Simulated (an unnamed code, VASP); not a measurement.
# TiO2 in VASP and in the unnamed code

```
CELL_PARAMETERS angstrom
5.14912 0.00000 0.00000
0.00000 9.19420 0.00000
0.00000 0.00000 5.45912
ATOMIC_POSITIONS crystal
Ti 0.13791 0.37103 0.40258
Ti 0.63791 0.12897 0.59742
Ti 0.36209 0.62897 0.90258
Ti 0.86209 0.87103 0.09742
Ti 0.86209 0.62897 0.59742
Ti 0.36209 0.87103 0.40258
Ti 0.63791 0.37103 0.09742
Ti 0.13791 0.12897 0.90258
O 0.46471 0.26971 0.38999
O 0.96471 0.23029 0.61001
O 0.03529 0.73029 0.88999
O 0.53529 0.76971 0.11001
O 0.53529 0.73029 0.61001
O 0.03529 0.76971 0.38999
O 0.96471 0.26971 0.11001
O 0.46471 0.23029 0.88999
O 0.81663 0.01048 0.85119
O 0.31663 0.48952 0.14881
O 0.68337 0.98952 0.35119
O 0.18337 0.51048 0.64881
O 0.18337 0.98952 0.14881
O 0.68337 0.51048 0.85119
O 0.31663 0.01048 0.64881
O 0.81663 0.48952 0.35119
```

Alike in both runs: task electric field gradients; functional r2SCAN; k mesh 5 × 3 × 5; occupations fermi-dirac, width 0.02 eV; no spin polarisation.

```csv
,VASP,unnamed code
version,VASP 6.6.1,unnamed code
potentials or method,"VASP PAW PBE potentials, release 64 (Ti_sv, O)","plane-wave PAW, scalar-relativistic"
plane-wave cutoff (eV),520,500
valence electrons in the cell,192,192
```

|  | VASP | unnamed code | unnamed code less VASP |
| --- | --- | --- | --- |
| gap on the k mesh at the Fermi level (eV) | 2.68 | 2.66 | -0.021 |
| pressure (GPa) | 0.0 | -1.3 | -1.28 |
| traceless stress, the component that is largest in VASP (GPa) | 0.09 | 0.03 | -0.056 |
| rms of the force components (eV/Å) | 0.010 | 0.046 | +0.0364 |
| size of Vzz on the site where it differs most (V/Å²) | 20.1 | 22.6 | +2.50 |

VASP's potentials were made for PBE, not for r2SCAN. Atom by atom the forces differ by 0.039 eV/Å (rms over components). With one functional, cell and mesh, what is left measures potentials, basis and numerics.

Cost of the runs:

- unnamed code: 76 s of wall time on 1 thread of an Intel Xeon Platinum 8488C (Sapphire Rapids), started by `dft run input.yaml --threads 1 --pin off --max-ram 3072MiB --backend cpu --events-out ev --progress --plain --runs-dir out`.

Each run was timed once on a host shared with other jobs, which can slow it. A run may also have computed things that aren't shown. The unnamed code was a development build. These times show the scale of the cost.
